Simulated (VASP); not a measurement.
# NaLu2S4 (a cell with a defect) in VASP: single point with PBE

Aim: the single point of NaLu2S4 (a cell with a defect) with PBE.

Everything below comes from runs of VASP 6.6.1. Logs are shortened: lines on timing, memory, paths and dates and some standing lists are left out, and cuts for length are marked.

## 1. The cell of the first run

The cell holds a defect, 7 atoms: a = 6.682 Å, b = 3.982 Å, c = 7.209 Å, α = 106.47°, β = 97.67°, γ = 89.45°.

## 2. Single point, PBE, collinear spin, zero start

File INCAR:

```
PREC = Accurate
ENCUT = 520
EDIFF = 1E-7
ISMEAR = 1
SIGMA = 0.0117
LREAL = False
LASPH = True
NELM = 150
ALGO = Fast
ISIF = 2
LWAVE = False
LCHARG = False
ISPIN = 2
MAGMOM = 0 0 0 0 0 0 0
LORBIT = 11
GGA = PE
NELECT = 82.0
NBANDS = 54
```

File KPOINTS:

```
Automatic mesh
0
Gamma
  3 5 3
  0.5 0.5 0
```

File POSCAR:

```
NaLu2S4
1.0
    5.7703630000      3.3690280000      0.0849010000
   -1.9747800000      3.4579280000     -0.0123160000
    0.1083240000     -2.2669240000      6.8425420000
Lu Na S
2 1 4
Direct
    0.2668390000      0.7995430000      0.4990360000
    0.7539280000      0.2953240000      0.4757870000
    0.4812290000      0.5321250000      0.0071830000
    0.1144260000      0.4126500000      0.7394010000
    0.6096450000      0.8732200000      0.7190390000
    0.3751920000      0.1619080000      0.2645270000
    0.9066820000      0.6178610000      0.2762640000
```

Potentials or basis: VASP PAW PBE potentials, release 64 (Lu, Na_pv, S).

Launch:

```console
$ cat potpaw_PBE.64/Lu/POTCAR potpaw_PBE.64/Na_pv/POTCAR potpaw_PBE.64/S/POTCAR > POTCAR
$ mpirun -np 1 vasp_std > vasp.out
```

OUTCAR:

```text
PREC = Accurate
   ENCUT = 520
   EDIFF = 1E-7
   ISMEAR = 1
   LREAL = False
   LASPH = True
   NELM = 150
   ISIF = 2
   ISPIN = 2
   LORBIT = 11
   GGA = PE
   NELECT = 82.0

 ion  position               nearest neighbor table
   1  0.267  0.800  0.499-   5 2.57   6 2.68   7 2.69   6 2.77   4 2.83   4 2.90   2 3.81
   2  0.754  0.295  0.476-   7 2.49   5 2.72   6 2.75   4 2.82   7 2.92   5 3.00   1 3.81
   3  0.481  0.532  0.007-
   4  0.114  0.413  0.739-   2 2.82   1 2.83   1 2.90
   5  0.610  0.873  0.719-   1 2.57   2 2.72   2 3.00
   6  0.375  0.162  0.265-   1 2.68   2 2.75   1 2.77
   7  0.907  0.618  0.276-   2 2.49   1 2.69   2 2.92

  LATTYP: Found a triclinic cell.
 ALAT       =     7.2090956113
 B/A-ratio  =     0.5523725744
 C/A-ratio  =     0.9269419663
 COS(alpha) =     0.0095307170
 COS(beta)  =     0.1335015180
 COS(gamma) =     0.2834478986

  Lattice vectors:

 A1 = (  -0.1083240000,   2.2669240000,  -6.8425420000)
 A2 = (  -1.9747800000,   3.4579280000,  -0.0123160000)
 A3 = (   5.7703630000,   3.3690280000,   0.0849010000)

Analysis of symmetry for initial positions (statically):
=====================================================================
 Subroutine PRICEL returns:
 Original cell was already a primitive cell.

 Routine SETGRP: Setting up the symmetry group for a
 triclinic supercell.

 Subroutine GETGRP returns: Found  1 space group operations
 (whereof  1 operations were pure point group operations)
 out of a pool of  2 trial point group operations.

The static configuration has the point symmetry C_1 .

Analysis of symmetry for dynamics (positions and initial velocities):
=====================================================================
 Subroutine PRICEL returns:
 Original cell was already a primitive cell.

 Routine SETGRP: Setting up the symmetry group for a
 triclinic supercell.

 Subroutine GETGRP returns: Found  1 space group operations
 (whereof  1 operations were pure point group operations)
 out of a pool of  2 trial point group operations.

The dynamic configuration has the point symmetry C_1 .

Analysis of structural, dynamic, and magnetic symmetry:
=====================================================================
 Subroutine PRICEL returns:
 Original cell was already a primitive cell.

 Routine SETGRP: Setting up the symmetry group for a
 triclinic supercell.

 Subroutine GETGRP returns: Found  1 space group operations
 (whereof  1 operations were pure point group operations)
 out of a pool of  2 trial point group operations.

The overall configuration has the point symmetry C_1 .

 Subroutine INISYM returns: Found  1 space group operations
 (whereof  1 operations are pure point group operations),
 and found     1 'primitive' translations

----------------------------------------------------------------------------------------

                                     Primitive cell

  volume of cell :     182.2394

  direct lattice vectors                    reciprocal lattice vectors
     5.770363000  3.369028000  0.084901000     0.129681625  0.074139746  0.022509403
    -1.974780000  3.457928000 -0.012316000    -0.127553004  0.216609361  0.073781646
     0.108324000 -2.266924000  6.842542000    -0.001838650 -0.000530034  0.145998026

  length of vectors
     6.682413261  3.982106702  7.209095611     0.151065214  0.261979227  0.146010565

  position of ions in fractional coordinates (direct lattice)
     0.266839000  0.799543000  0.499036000
     0.753928000  0.295324000  0.475787000
     0.481229000  0.532125000  0.007183000
[... 45 lines left out ...]
 -0.166667  0.100000 -0.000000      2.000000
  0.166667  0.300000 -0.000000      2.000000
  0.500000  0.300000 -0.000000      2.000000
 -0.166667  0.300000  0.000000      2.000000
[... 15 lines left out ...]
  0.500000 -0.100000  0.333333      2.000000
 -0.166667 -0.100000  0.333333      2.000000
   k-points           NKPTS =     23   k-points in BZ     NKDIM =     23   number of bands    NBANDS=     54
   number of dos      NEDOS =    301   number of ions     NIONS =      7
   total plane-waves  NPLWV =  81000
   dimension x,y,z NGX =    50 NGY =   30 NGZ =   54
   dimension x,y,z NGXF=   100 NGYF=   60 NGZF=  108
   ions per type =               2   1   4
   NGX,Y,Z   is equivalent  to a cutoff of  12.44, 12.52, 12.45 a.u.
   NGXF,Y,Z  is equivalent  to a cutoff of  24.88, 25.05, 24.91 a.u.
 SYSTEM =  unknown system
   PREC   = accura    normal or accurate (medium, high low for compatibility)
   ISTART =      0    job   : 0-new  1-cont  2-samecut
   ICHARG =      2    charge: 1-file 2-atom 10-const
   ISPIN  =      2    spin polarized calculation?
   LNONCOLLINEAR =      F non collinear calculations
   LSORBIT =      F    spin-orbit coupling
   LASPH  =      T    aspherical Exc in radial PAW
   ENCUT  =  520.0 eV  38.22 Ry    6.18 a.u.  12.42  7.40 13.40*2*pi/ulx,y,z
   NELM   =    150;   NELMIN=  2; NELMDL= -5     # of ELM steps
   EDIFF  = 0.1E-06   stopping-criterion for ELM
   LREAL  =      F    real-space projection
   EDIFFG = 0.1E-05   stopping-criterion for IOM
   NSW    =      0    number of steps for IOM
   IBRION =     -1    ionic relax: 0-MD 1-quasi-New 2-CG
   NFREE  =      0    steps in history (QN), initial steepest desc. (CG)
   ISIF   =      2    stress and relaxation
   ISYM   =      2    0-nonsym 1-usesym 2-fastsym
   POTIM  = 0.5000    time-step for ionic-motion
   TEBEG  =    0.0;   TEEND  =   0.0 temperature during run
   PSTRESS=    0.0 pullay stress
   NELECT =      82.0000    total number of electrons
   NUPDOWN=      -1.0000    fix difference up-down
   EMIN   =  10.00;   EMAX   =-10.00  energy-range for DOS
   EFERMI =   0.00;   METHOD = LEGACY
   ISMEAR =     1;   SIGMA  =   0.01  broadening in eV -4-tet -1-fermi 0-gaus
   EFERMI_NEDOS =   21; number of points for ismear=-14 and -15
   IALGO  =     68    algorithm
   IMIX   =      4    mixing-type and parameters
     AMIX     =   0.40;   BMIX     =  1.00
     AMIX_MAG =   1.60;   BMIX_MAG =  1.00
  volume/ion in A,a.u.               =      26.03       175.69
  Fermi-wavevector in a.u.,A,eV,Ry     =   1.254485  2.370632 21.411923  1.573732
  Thomas-Fermi vector in A             =   2.388287
   LORBIT       =     11    0 simple, 1 ext, 2 COOP (PROOUT), +10 PAW based schemes
   GGA     = PE    functional components
   LHFCALC =     F    Hartree Fock is set to
   AEXX    =    0.0000 exact exchange contribution
   IVDW    =     0    specifies the selected vdW correction
   LEPSILON=     F    determine dielectric tensor
   LRPA    =     F    only Hartree local field effects (RPA)
 spin polarized calculation
 RMM-DIIS sequential band-by-band and
 Methfessel and Paxton  Order N= 1 SIGMA  =   0.01
  energy-cutoff  :      520.00
  volume of cell :      182.24
 maximum number of plane-waves:      4931
 NGX is ok and might be reduce to    50
   NGX = 25   NGY = 15   NGZ = 27

 number of electron      82.0000006 magnetization      -0.0000002

 number of electron      82.0000006 magnetization       0.0000000

 Free energy of the ion-electron system (eV)
  ---------------------------------------------------
  ext. energy  EPLUGINS =         0.00000000
  ---------------------------------------------------
  free energy    TOTEN  =       -36.46473910 eV

  energy without entropy =      -36.46473910  energy(sigma->0) =      -36.46473910

 E-fermi :   1.3486     XC(G=0):  -8.9968

 val. band max:        1.2512237534   @ k =  -0.1667   0.1000  -0.0000
 cond. band min:       3.4510202465   @ k =   0.5000   0.5000  -0.0000
 fundamental gap:      2.1997964931
 Fermi energy:         1.3486270243

 spin component 1

 k-point     1 :       0.1667    0.1000   -0.0000
  band No.  band energies     occupation
      1     -54.1551      1.00000
      2     -54.0246      1.00000
      3     -24.8684      1.00000
      4     -24.8377      1.00000
      5     -24.8164      1.00000
      6     -24.7171      1.00000
[... 1277 lines left out ...]
     52       7.1808      0.00000
     53       7.8238      0.00000
 Fermi energy:         1.3486270243

 spin component 2

 k-point     1 :       0.1667    0.1000   -0.0000
  band No.  band energies     occupation
      1     -54.1551      1.00000
      2     -54.0246      1.00000
      3     -24.8683      1.00000
      4     -24.8377      1.00000
      5     -24.8164      1.00000
      6     -24.7171      1.00000
[... 1277 lines left out ...]
     52       7.1804      0.00000
     53       7.8266      0.00000
 [bands above 53 left out]

------------------------ aborting loop because EDIFF is reached ----------------------------------------

  FORCE on cell =-STRESS in cart. coord.  units (eV):
  Direction    XX          YY          ZZ          XY          YZ          ZX
  --------------------------------------------------------------------------------------
  -------------------------------------------------------------------------------------
  Total        3.1888713      3.3164879      2.3158714      1.0681914     -1.1249590      1.0594054
  in kB       28.0353095     29.1572654     20.3602362      9.3911213     -9.8902001      9.3138779
  external PRESSURE =      25.8509370 kB  Pullay stress =       0.0000000 kB

 VOLUME and BASIS-vectors are now :
 -----------------------------------------------------------------------------
  energy-cutoff  :      520.00
  volume of cell :      182.24
      direct lattice vectors                 reciprocal lattice vectors
     5.770363000  3.369028000  0.084901000     0.129681625  0.074139746  0.022509403
    -1.974780000  3.457928000 -0.012316000    -0.127553004  0.216609361  0.073781646
     0.108324000 -2.266924000  6.842542000    -0.001838650 -0.000530034  0.145998026

 POSITION                                       TOTAL-FORCE (eV/Angst)
 -----------------------------------------------------------------------------------
      0.01489      2.53247      3.42748        -0.917586     -0.706489      0.697209
      3.81878      2.48264      3.31596         0.652130     -0.538880      1.188801
      1.72681      3.44504      0.08345         0.106312      0.032726     -0.314016
     -0.07452      0.13625      5.06402         0.305527     -0.007963     -1.526965
      1.87134      3.44344      4.96106         0.328496      0.288600     -0.477471
      1.87392      1.22424      1.83990         0.436651      0.321121      0.534228
      4.04167      4.56489      1.95972        -0.911530      0.610885     -0.101785
 -----------------------------------------------------------------------------------
    total drift:                               -0.000142      0.000861     -0.000289

  FREE ENERGIE OF THE ION-ELECTRON SYSTEM (eV)
  ---------------------------------------------------
  free  energy   TOTEN  =       -36.4647391033 eV

  energy  without entropy=      -36.4647391033  energy(sigma->0) =      -36.46473910

 total charge

# of ion       s       p       d       f       tot
--------------------------------------------------
    1        2.235   6.095   0.788  14.026  23.144
    2        2.238   6.086   0.788  14.023  23.135
    3        0.049   5.982   0.000   0.000   6.031
    4        1.329   2.415   0.000   0.000   3.744
    5        1.326   2.463   0.000   0.000   3.790
    6        1.324   2.477   0.000   0.000   3.801
    7        1.330   2.469   0.000   0.000   3.800
--------------------------------------------------
tot          9.832  27.987   1.576  28.049  67.444

 magnetization (x)

# of ion       s       p       d       f       tot
--------------------------------------------------
    1        0.000   0.000   0.000   0.000   0.000
    2        0.000   0.000   0.000   0.000   0.000
    3        0.000   0.000   0.000   0.000   0.000
    4       -0.000  -0.000   0.000   0.000  -0.000
    5       -0.000  -0.000   0.000   0.000  -0.000
    6        0.000  -0.000   0.000   0.000  -0.000
    7       -0.000  -0.000   0.000   0.000  -0.000
--------------------------------------------------
tot          0.000  -0.000   0.000   0.000   0.000
```

Wall time 20 min (1 thread of Intel Xeon 6975P-C (Granite Rapids), shared host); peak memory 0.55 GiB.

Results:

```
Free energy                                           : -36.4647 eV
Largest force                                         : 1.557 eV/Å
Net moment                                            : 0.00 μB per cell
Valence electrons inside the program's atomic spheres : Lu 23.14; Na 6.03; S 3.74, 3.79, 3.80 (each value once)
```

Forces on the atoms (eV/Å):
```
Lu  -0.918 -0.706  0.697
Lu   0.652 -0.539  1.189
Na   0.106  0.033 -0.314
S    0.306 -0.008 -1.527
S    0.328  0.289 -0.477
S    0.437  0.321  0.534
S   -0.912  0.611 -0.102
```

Caveat: the cell carries a net charge on a neutralising background, which shifts energy and pressure; the cell is charged against a uniform background, so pressure and absolute levels hang on convention; spin-orbit coupling is left out, which moves the levels of the heavy elements.
